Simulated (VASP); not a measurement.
Here is a VASP 6.6.1 calculation.

INCAR

```
ALGO = Normal
EDIFF = 1E-6
ENCUT = 500
GGA = PE
GGA_COMPAT = F
ISIF = 2
ISMEAR = 0
IVDW = 12
LASPH = T
LCHARG = F
LREAL = F
LWAVE = F
NBANDS = 16
NELM = 120
PREC = Accurate
SIGMA = 0.1
```

File KPOINTS:

```
k-points
0
Gamma
  14 14 14
```

Contents of POSCAR:

```
AlRu
1.0
    2.9732536546      0.0000000000      0.0000000000
    0.0000000000      2.9732536546      0.0000000000
    0.0000000000      0.0000000000      2.9732536546
Ru Al
1 1
Direct
    0.0000000000      0.0000000000      0.0000000000
    0.5000000000      0.5000000000      0.5000000000
```

Potentials or basis: VASP PAW PBE potentials, release 64 (Ru_pv, Al).

Run with:

```console
$ cat potpaw_PBE.64/Ru_pv/POTCAR potpaw_PBE.64/Al/POTCAR > POTCAR
$ mpirun -np 1 vasp_std > vasp.out
```

Q: Predict the band gap on the k mesh.

A: Zero (an odd number of electrons rules out a gap without spin polarisation).

Q: Estimate the dispersion energy per atom.

A: -0.525 eV.

Q: Estimate the pressure.

A: 0.0 GPa.

Cost: the PBE+D3(BJ) single point behind this (2 atoms in its input) took 25 s on one MPI rank of Intel Xeon 8481C. The host was shared with other jobs.
